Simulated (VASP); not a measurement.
# AlN (Fm-3m) in VASP: further runs

AlN is run at these levels: PBEsol; tasks: single point.

Program: VASP 6.6.1. These are calculated values, not measurements. Logs are shortened: lines on timing, memory, paths and dates and some standing lists are left out, and cuts for length are marked.

### 1 The cell of the first run

The structure is cubic, space group Fm-3m (No. 225). The conventional cell has a = 3.956 Å, b = 3.956 Å, c = 3.956 Å, α = 90.00°, β = 90.00°, γ = 90.00°. Within 2.6 Å of Al (site symmetry m-3m) lie 6 N at 1.98 Å. Within 2.6 Å of N (site symmetry m-3m) lie 6 Al at 1.98 Å.

### 2 Single point, PBEsol

Contents of INCAR:

```
SYSTEM = AlN
  PREC = Accurate
  ENCUT = 600
  EDIFF = 1E-6
  ISMEAR = 0
  SIGMA = 0.02
  LREAL = .False.
  LASPH = .True.
  NELM = 120
  ALGO = Normal
  ISIF = 2
  LWAVE = .False.
  LCHARG = .True.
  GGA = PS
  LELF = .True.
  LVHAR = .True.
  NBANDS = 11
  GGA_COMPAT = .False.
```

Contents of KPOINTS:

```
regular mesh
0
Gamma
  10 10 10
  0 0 0
```

Contents of POSCAR:

```
AlN
1.0
    0.0000000000      1.9781223762      1.9781223762
    1.9781223762      0.0000000000      1.9781223762
    1.9781223762      1.9781223762      0.0000000000
Al N
1 1
Direct
    0.5000000000      0.5000000000      0.5000000000
    0.0000000000      0.0000000000      0.0000000000
```

Potentials or basis: VASP PAW PBE potentials, release 64 (Al, N).

Command:

```
$ cat potpaw_PBE.64/Al/POTCAR potpaw_PBE.64/N/POTCAR > POTCAR
$ mpirun -np 1 vasp_std > vasp.out
```

OUTCAR:

```text
SYSTEM = AlN
   PREC = Accurate
   ENCUT = 600
   EDIFF = 1E-6
   ISMEAR = 0
   LREAL = .False.
   LASPH = .True.
   NELM = 120
   ISIF = 2
   GGA = PS

 ion  position               nearest neighbor table
   1  0.500  0.500  0.500-   2 1.98   2 1.98   2 1.98   2 1.98   2 1.98   2 1.98
   2  0.000  0.000  0.000-   1 1.98   1 1.98   1 1.98   1 1.98   1 1.98   1 1.98

  LATTYP: Found a face centered cubic cell.
 ALAT       =     3.9562447524

  Lattice vectors:

 A1 = (   0.0000000000,   1.9781223762,   1.9781223762)
 A2 = (   1.9781223762,   0.0000000000,   1.9781223762)
 A3 = (   1.9781223762,   1.9781223762,   0.0000000000)

Analysis of symmetry for initial positions (statically):
=====================================================================
 Subroutine PRICEL returns:
 Original cell was already a primitive cell.

 Routine SETGRP: Setting up the symmetry group for a
 face centered cubic supercell.

 Subroutine GETGRP returns: Found 48 space group operations
 (whereof 48 operations were pure point group operations)
 out of a pool of 48 trial point group operations.

The static configuration has the point symmetry O_h .

Analysis of symmetry for dynamics (positions and initial velocities):
=====================================================================
 Subroutine PRICEL returns:
 Original cell was already a primitive cell.

 Routine SETGRP: Setting up the symmetry group for a
 face centered cubic supercell.

 Subroutine GETGRP returns: Found 48 space group operations
 (whereof 48 operations were pure point group operations)
 out of a pool of 48 trial point group operations.

The dynamic configuration has the point symmetry O_h .

 Subroutine INISYM returns: Found 48 space group operations
 (whereof 48 operations are pure point group operations),
 and found     1 'primitive' translations

----------------------------------------------------------------------------------------

                                     Primitive cell

  volume of cell :      15.4807

  direct lattice vectors                    reciprocal lattice vectors
     0.000000000  1.978122376  1.978122376    -0.252764948  0.252764948  0.252764948
     1.978122376  0.000000000  1.978122376     0.252764948 -0.252764948  0.252764948
     1.978122376  1.978122376  0.000000000     0.252764948  0.252764948 -0.252764948

  length of vectors
     2.797487492  2.797487492  2.797487492     0.437801733  0.437801733  0.437801733

  position of ions in fractional coordinates (direct lattice)
     0.500000000  0.500000000  0.500000000
     0.000000000  0.000000000  0.000000000

  ion indices of the primitive-cell ions
   primitive index   ion index
                 1           1
                 2           2

----------------------------------------------------------------------------------------

 KPOINTS: regular mesh

Automatic generation of k-mesh.
 Grid dimensions read from file:
 generate k-points for:   10   10   10

 Generating k-lattice:

  Cartesian coordinates                     Fractional coordinates (reciprocal lattice)
    -0.025276495  0.025276495  0.025276495     0.100000000  0.000000000  0.000000000
     0.025276495 -0.025276495  0.025276495     0.000000000  0.100000000  0.000000000
     0.025276495  0.025276495 -0.025276495     0.000000000  0.000000000  0.100000000

  Length of vectors
     0.043780173  0.043780173  0.043780173

  Shift w.r.t. Gamma in fractional coordinates (k-lattice)
     0.000000000  0.000000000  0.000000000

 Subroutine IBZKPT returns following result:
 ===========================================

 Found     47 irreducible k-points:

 Following reciprocal coordinates:
            Coordinates               Weight
  0.000000  0.000000  0.000000      1.000000
  0.100000  0.000000  0.000000      8.000000
  0.200000  0.000000  0.000000      8.000000
  0.300000  0.000000  0.000000      8.000000
  0.400000  0.000000  0.000000      8.000000
  0.500000  0.000000  0.000000      4.000000
[... 16 lines left out ...]
  0.300000  0.300000  0.000000      6.000000
  0.400000  0.300000  0.000000     24.000000
 [... further k-points ...]
   k-points           NKPTS =     47   k-points in BZ     NKDIM =     47   number of bands    NBANDS=     11
   number of dos      NEDOS =    301   number of ions     NIONS =      2
   total plane-waves  NPLWV =  13824
   dimension x,y,z NGX =    24 NGY =   24 NGZ =   24
   dimension x,y,z NGXF=    48 NGYF=   48 NGZF=   48
   ions per type =               1   1
   NGX,Y,Z   is equivalent  to a cutoff of  14.26, 14.26, 14.26 a.u.
   NGXF,Y,Z  is equivalent  to a cutoff of  28.52, 28.52, 28.52 a.u.
 SYSTEM =  AlN
   PREC   = accura    normal or accurate (medium, high low for compatibility)
   ISTART =      0    job   : 0-new  1-cont  2-samecut
   ICHARG =      2    charge: 1-file 2-atom 10-const
   ISPIN  =      1    spin polarized calculation?
   LNONCOLLINEAR =      F non collinear calculations
   LSORBIT =      F    spin-orbit coupling
   LASPH  =      T    aspherical Exc in radial PAW
   ENCUT  =  600.0 eV  44.10 Ry    6.64 a.u.   5.59  5.59  5.59*2*pi/ulx,y,z
   NELM   =    120;   NELMIN=  2; NELMDL= -5     # of ELM steps
   EDIFF  = 0.1E-05   stopping-criterion for ELM
   LREAL  =      F    real-space projection
   EDIFFG = 0.1E-04   stopping-criterion for IOM
   NSW    =      0    number of steps for IOM
   IBRION =     -1    ionic relax: 0-MD 1-quasi-New 2-CG
   NFREE  =      0    steps in history (QN), initial steepest desc. (CG)
   ISIF   =      2    stress and relaxation
   ISYM   =      2    0-nonsym 1-usesym 2-fastsym
   POTIM  = 0.5000    time-step for ionic-motion
   TEBEG  =    0.0;   TEEND  =   0.0 temperature during run
   PSTRESS=    0.0 pullay stress
   NELECT =       8.0000    total number of electrons
   NUPDOWN=      -1.0000    fix difference up-down
   EMIN   =  10.00;   EMAX   =-10.00  energy-range for DOS
   EFERMI =   0.00;   METHOD = LEGACY
   ISMEAR =     0;   SIGMA  =   0.02  broadening in eV -4-tet -1-fermi 0-gaus
   EFERMI_NEDOS =   21; number of points for ismear=-14 and -15
   IALGO  =     38    algorithm
   IMIX   =      4    mixing-type and parameters
     AMIX     =   0.40;   BMIX     =  1.00
     AMIX_MAG =   1.60;   BMIX_MAG =  1.00
  volume/ion in A,a.u.               =       7.74        52.23
  Fermi-wavevector in a.u.,A,eV,Ry     =   1.313737  2.482602 23.482352  1.725904
  Thomas-Fermi vector in A             =   2.444039
   LORBIT       =      0    0 simple, 1 ext, 2 COOP (PROOUT), +10 PAW based schemes
   GGA     = PS    functional components
   LHFCALC =     F    Hartree Fock is set to
   AEXX    =    0.0000 exact exchange contribution
   IVDW    =     0    specifies the selected vdW correction
   LEPSILON=     F    determine dielectric tensor
   LRPA    =     F    only Hartree local field effects (RPA)
 non-spin polarized calculation
 Gauss-broadening in eV      SIGMA  =   0.02
  energy-cutoff  :      600.00
  volume of cell :       15.48
 maximum number of plane-waves:       534
 NGX is ok and might be reduce to    24

 number of electron       8.0000000 magnetization

 Free energy of the ion-electron system (eV)
  ---------------------------------------------------
  ext. energy  EPLUGINS =         0.00000000
  ---------------------------------------------------
  free energy    TOTEN  =       -15.38710864 eV

  energy without entropy =      -15.38710864  energy(sigma->0) =      -15.38710864

 E-fermi :  10.8828     XC(G=0): -12.7635

 val. band max:       10.7579954807   @ k =   0.0000   0.0000   0.0000
 cond. band min:      15.7733220847   @ k =   0.5000   0.5000   0.0000
 fundamental gap:      5.0153266040
 Fermi energy:        10.8827842432

 k-point     1 :       0.0000    0.0000    0.0000
  band No.  band energies     occupation
      1      -7.4042      2.00000
      2      10.7580      2.00000
      3      10.7580      2.00000
      4      10.7580      2.00000
      5      17.3986      0.00000
      6      22.9866      0.00000
      7      22.9866      0.00000
      8      22.9866      0.00000
      9      28.2474      0.00000
     10      28.9267      0.00000
     11      28.9267      0.00000

 k-point     2 :       0.1000    0.0000    0.0000
  band No.  band energies     occupation
      1      -7.1847      2.00000
      2       9.7271      2.00000
      3      10.6183      2.00000
      4      10.6183      2.00000
      5      17.9725      0.00000
      6      22.0922      0.00000
      7      23.3235      0.00000
      8      23.3235      0.00000
      9      27.5253      0.00000
     10      27.5253      0.00000
     11      29.6803      0.00000

 k-point     3 :       0.2000    0.0000    0.0000
  band No.  band energies     occupation
      1      -6.5443      2.00000
      2       7.4910      2.00000
      3      10.2811      2.00000
      4      10.2811      2.00000
      5      18.3614      0.00000
      6      21.8552      0.00000
      7      23.6701      0.00000
      8      23.6701      0.00000
      9      26.8537      0.00000
     10      26.8537      0.00000
     11      29.2396      0.00000
[... 267 lines left out ...]
 k-point    23 :       0.3000    0.3000    0.0000
  band No.  band energies     occupation
      1      -4.9739      2.00000
      2       5.7330      2.00000
      3       8.5806      2.00000
      4       8.5806      2.00000
      5      17.2397      0.00000
      6      18.2960      0.00000
      7      23.2303      0.00000
      8      27.0905      0.00000
      9      27.0905      0.00000
     10      31.8172      0.00000
     11      35.7626      0.00000

 k-point    24 :       0.4000    0.3000    0.0000
  band No.  band energies     occupation
      1      -4.1410      2.00000
      2       4.6042      2.00000
      3       7.7447      2.00000
      4       8.3047      2.00000
      5      17.0565      0.00000
      6      17.9751      0.00000
      7      23.6588      0.00000
      8      27.0978      0.00000
      9      27.9454      0.00000
     10      33.2177      0.00000
     11      36.4055      0.00000

 [... further k-points ...]

------------------------ aborting loop because EDIFF is reached ----------------------------------------

  FORCE on cell =-STRESS in cart. coord.  units (eV):
  Direction    XX          YY          ZZ          XY          YZ          ZX
  --------------------------------------------------------------------------------------
  -------------------------------------------------------------------------------------
  Total        1.9135796      1.9135796      1.9135796     -0.0000000      0.0000000     -0.0000000
  in kB      198.0467145    198.0467145    198.0467145     -0.0000000      0.0000000     -0.0000000
  external PRESSURE =     198.0467145 kB  Pullay stress =       0.0000000 kB

 VOLUME and BASIS-vectors are now :
 -----------------------------------------------------------------------------
  energy-cutoff  :      600.00
  volume of cell :       15.48
      direct lattice vectors                 reciprocal lattice vectors
     0.000000000  1.978122376  1.978122376    -0.252764948  0.252764948  0.252764948
     1.978122376  0.000000000  1.978122376     0.252764948 -0.252764948  0.252764948
     1.978122376  1.978122376  0.000000000     0.252764948  0.252764948 -0.252764948

 POSITION                                       TOTAL-FORCE (eV/Angst)
 -----------------------------------------------------------------------------------
      1.97812      1.97812      1.97812         0.000000      0.000000      0.000000
      0.00000      0.00000      0.00000        -0.000000     -0.000000     -0.000000
 -----------------------------------------------------------------------------------
    total drift:                                0.000000     -0.000000     -0.000000

  FREE ENERGIE OF THE ION-ELECTRON SYSTEM (eV)
  ---------------------------------------------------
  free  energy   TOTEN  =       -15.3871086371 eV

  energy  without entropy=      -15.3871086371  energy(sigma->0) =      -15.38710864
```

Wall time 5.3 s (1 thread of Intel Xeon 8259CL, shared host); peak memory 0.14 GiB.

What came out:

* Free energy: -15.3871 eV
* Pressure: 19.8 GPa
* Band gap on the k mesh: 5.02 eV (least direct gap 6.64 eV)

Caveat: the cell stands under pressure; the PAW data sets were made with another functional, which shifts forces and pressure a little. A k mesh can miss the band edges.

### 3 Single point, PBEsol

This run uses another cell than the first one, of 7.34 Å³/atom.

Contents of INCAR:

```
PREC     = Accurate       # precision mode
ENCUT    = 600            # plane-wave cutoff, eV
EDIFF    = 1E-6           # SCF threshold, eV
ISMEAR   = 0              # smearing method
SIGMA    = 0.02           # smearing width, eV
LREAL    = False          # projectors in reciprocal space
LASPH    = True           # aspherical terms in the spheres
NELM     = 120            # most SCF steps
ALGO     = Normal         # electronic algorithm
ISIF     = 2              # what is computed and relaxed
LWAVE    = False          # write WAVECAR
LCHARG   = False          # write CHGCAR
GGA      = PS             # functional
NBANDS   = 11             # bands
GGA_COMPAT= False
```

Contents of KPOINTS:

```
Automatic mesh
0
Gamma
  16 16 16
```

Contents of POSCAR:

```
AlN
1.0
    0.0000000000      1.9431414438      1.9431414438
    1.9431414438      0.0000000000      1.9431414438
    1.9431414438      1.9431414438      0.0000000000
Al N
1 1
Direct
    0.5000000000      0.5000000000      0.5000000000
    0.0000000000      0.0000000000      0.0000000000
```

Potentials or basis: VASP PAW PBE potentials, release 64 (Al, N).

Command:

```
$ cat potpaw_PBE.64/Al/POTCAR potpaw_PBE.64/N/POTCAR > POTCAR
$ mpirun -np 1 vasp_std > vasp.out
```

Wall time 9.9 s (1 thread of Intel Xeon 8259CL, shared host); peak memory 0.15 GiB.

It converged, with:

- Free energy: -15.2373 eV
- Pressure: 39.9 GPa
- Band gap on the k mesh: 4.90 eV (least direct gap 7.48 eV)

Levels at points of the mesh, in eV from the valence-band top:
```csv
k point,band 1,band 2,band 3,band 4,band 5,band 6,band 7,band 8
"(0.00, 0.00, 0.00)",-18.69,0.00,0.00,0.00,7.48,12.39,12.39,12.39
"(0.50, 0.00, 0.00)",-14.89,-9.17,-1.33,-1.33,6.81,11.89,11.89,15.01
"(0.50, 0.50, 0.00)",-13.72,-8.28,-3.14,-3.14,4.90,5.75,15.47,19.11
```

Caveat: the cell stands under pressure; the PAW data sets were made with another functional, which shifts forces and pressure a little. A k mesh can miss the band edges.

### 4 Single point, PBEsol

This run uses another cell than the first one, of 7.53 Å³/atom.

Contents of INCAR:

```
ALGO = Normal ; EDIFF = 1E-6
ENCUT = 600 ; GGA = PS
GGA_COMPAT = False ; ISIF = 2
ISMEAR = 0 ; LASPH = True
LCHARG = True ; LELF = True
LREAL = False ; LVHAR = True
LWAVE = False ; NBANDS = 11
NELM = 120 ; PREC = Accurate
SIGMA = 0.02
```

Contents of KPOINTS:

```
k-points
0
Gamma
  16 16 16
```

Contents of POSCAR:

```
AlN
1.0
    0.0000000000      1.9597060133      1.9597060133
    1.9597060133      0.0000000000      1.9597060133
    1.9597060133      1.9597060133      0.0000000000
Al N
1 1
Direct
    0.5000000000      0.5000000000      0.5000000000
    0.0000000000      0.0000000000      0.0000000000
```

Command:

```
$ cat potpaw_PBE.64/Al/POTCAR potpaw_PBE.64/N/POTCAR > POTCAR
$ mpirun -np 1 vasp_std > vasp.out
```

Run time: 10 s. Hardware: 1 thread of Intel Xeon 8259CL, shared host; peak memory 0.15 GiB.

The run converged. Its results:

```
Free energy            : -15.3202 eV
Pressure               : 29.9 GPa
Band gap on the k mesh : 4.96 eV (least direct gap 7.08 eV)
```

Levels at points of the mesh, in eV from the valence-band top:
```
           k point  band 1  band 2  band 3  band 4  band 5  band 6  band 7  band 8  band 9
(0.00, 0.00, 0.00)  -18.43    0.00    0.00    0.00    7.08   12.31   12.31   12.31   17.66
(0.50, 0.00, 0.00)  -14.75   -8.99   -1.28   -1.28    6.65   11.67   11.67   14.64   17.06
(0.50, 0.50, 0.00)  -13.61   -8.10   -3.07   -3.07    4.96    5.48   15.14   18.68   18.68
```

Caveat: the cell stands under pressure; the PAW data sets were made with another functional, which shifts forces and pressure a little. A k mesh can miss the band edges.

[end of part 1 of 2]
